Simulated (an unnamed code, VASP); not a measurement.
## One calculation of MoS2, two programs

INCAR

```
  PREC = Accurate
  ENCUT = 400
  EDIFF = 1E-6
  ISMEAR = 0
  SIGMA = 0.05
  LREAL = False
  LASPH = True
  NELM = 120
  ALGO = Normal
  ISIF = 2
  LWAVE = False
  LCHARG = False
  LDIPOL = True
  IDIPOL = 3
  DIPOL = 0.5 0.5 0.389
  GGA = PE
  IVDW = 12
  NBANDS = 35
  GGA_COMPAT = False
  NELMDL = -8
```

File KPOINTS:

```
regular mesh
0
Gamma
  9 9 1
```

File POSCAR:

```
MoS2
1.0
    3.1540344390      0.0000000000      0.0000000000
   -1.5770172195      2.7314739486      0.0000000000
    0.0000000000      0.0000000000     23.7698274688
Mo S
2 4
Direct
    0.0000000000      0.0000000000      0.2552587677
    0.6666666667      1.3333333333      0.5234522892
    0.3333333333      0.6666666667      0.3212018995
    0.3333333333      0.6666666667      0.1893156358
    0.3333333333      0.6666666667      0.5893954210
    0.3333333333      0.6666666667      0.4575091573
```

Input for the unnamed code:

```yaml
crystal:
  lattice:
    - [3.1540365449, 0.0, 0.0]
    - [-1.5770182725, 2.7314757724, 0.0]
    - [0.0, 0.0, 23.7698264576]
  atoms:
    - { symbol: Mo, position: [0.0, 0.0, 0.2552587679] }
    - { symbol: S, position: [0.3333333333, 0.6666666667, 0.3212018919] }
    - { symbol: S, position: [0.3333333333, 0.6666666667, 0.1893156438] }
    - { symbol: Mo, position: [0.6666666667, 1.3333333333, 0.5234522795] }
    - { symbol: S, position: [0.3333333333, 0.6666666667, 0.5893954036] }
    - { symbol: S, position: [0.3333333333, 0.6666666667, 0.4575091555] }
basis:
  ecutwfc: 420
kpoints:
  mp_grid: { grid: [9, 9, 1] }
hamiltonian:
  xc: pbe
  pseudopotentials: { kind: paw, paw: { folder: soft_1 } }
  dispersion: d3bj
scf:
  occupations: { method: gaussian, width: 0.05 }
output:
  forces: true
  eigenvalues: true
efield:
  axis: 3
  dipole_correction: true
  ramp_width: 0.04
```

Alike in both runs: task single point; functional PBE; dispersion D3(BJ); k mesh 9 × 9 × 1; occupations gaussian, width 0.05 eV; no spin polarisation.

|  | VASP | unnamed code |
| --- | --- | --- |
| version | VASP 6.6.1 | unnamed code |
| potentials or method | VASP PAW PBE potentials, release 64 (Mo_sv, S), cutoff 400 eV | scalar-relativistic, plane waves, PAW |
| valence electrons in the cell | 52 | 52 |

```tsv
	VASP	unnamed code	unnamed code less VASP
gap on the k mesh at the Fermi level (eV)	1.40	1.38	-0.015
least direct gap on the mesh (eV)	1.78	1.78	-0.004
rms of the force components (eV/Å)	0.064	0.061	-0.0036
```

Cost of the runs:

|  | unnamed code | VASP |
| --- | --- | --- |
| wall time | 13 s | not given |
| run on | 1 thread | 1 core |
| processor | Arm Neoverse V1 | Intel Xeon 8259CL |
| launch command | `dft run input.yaml --threads 1 --pin off --max-ram 3072MiB --backend cpu --events-out ev --progress --plain --runs-dir out` | `mpirun -np 1 vasp_std > vasp.out` |

Each time is that of a single run on a host shared with other jobs, which can slow it. A time includes anything else that the run computed. The unnamed code was a development build. These times show the scale of the cost.
